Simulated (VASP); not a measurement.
Set up this calculation in VASP 6.6.1, as the native input.

- Task: single point
- Functional: PBE
- Potentials or basis: VASP PAW PBE potentials, release 64 (Na_pv, I, N)
- Cutoff: 600 eV
- k mesh: 3 × 3 × 3
- Occupations: gaussian, width 0.15 eV
- Spin: no spin polarisation
- Dipole correction: no
- Further INCAR settings: ALGO = Normal; EDIFF = 1e-06; NBANDS = 29

The structure of Na4IN lies in POSCAR:

```
Na4IN
1.0
    0.0000000000      4.1934691495      4.1934691495
    4.1934691495      0.0000000000      4.1934691495
    4.1934691495      4.1934691495      0.0000000000
Na I N
4 1 1
Direct
    0.8731477038      0.8731477038      0.8731477038
    0.8731477038      0.8731477038      0.3805568885
    0.8731477038      0.3805568885      0.8731477038
    0.3805568885      0.8731477038      0.8731477038
    0.2500000000      0.2500000000      0.2500000000
    0.5000000000      0.5000000000      0.5000000000
```

The cell was built from a structure type or drawn by symmetry, and may not be a known phase.

These files were run (other wordings do the same):

INCAR

```
PREC     = Accurate       # precision mode
ENCUT    = 600            # plane-wave cutoff, eV
EDIFF    = 1E-6           # SCF threshold, eV
ISMEAR   = 0              # smearing method
SIGMA    = 0.15           # smearing width, eV
LREAL    = False          # projectors in reciprocal space
LASPH    = True           # aspherical terms in the spheres
NELM     = 120            # most SCF steps
ALGO     = Normal         # electronic algorithm
ISIF     = 2              # what is computed and relaxed
LWAVE    = False          # write WAVECAR
LCHARG   = False          # write CHGCAR
GGA      = PE             # functional
NBANDS   = 29             # bands
GGA_COMPAT= False
```

KPOINTS

```
regular mesh
0
Gamma
  3 3 3
```

Potentials or basis: VASP PAW PBE potentials, release 64 (Na_pv, I, N).

The run is started by

```console
$ cat potpaw_PBE.64/Na_pv/POTCAR potpaw_PBE.64/I/POTCAR potpaw_PBE.64/N/POTCAR > POTCAR
$ mpirun -np 1 vasp_std > vasp.out
```

Results of the run:

```json
{
 "Pressure": "0.4 GPa",
 "Largest force": "0.013 eV/Å",
 "Band gap on the k mesh": "zero (bands 20 and 21 overlap by 0.32 eV)"
}
```

Caveat: the k points lie up to 0.43 Å⁻¹ apart; spin-orbit coupling is left out, which moves the levels of the heavy elements.

Wall time 18 s on 1 thread of Intel(R) Xeon(R) 6975P-C (Granite Rapids), with other jobs on the host, peak memory 0.31 GiB.
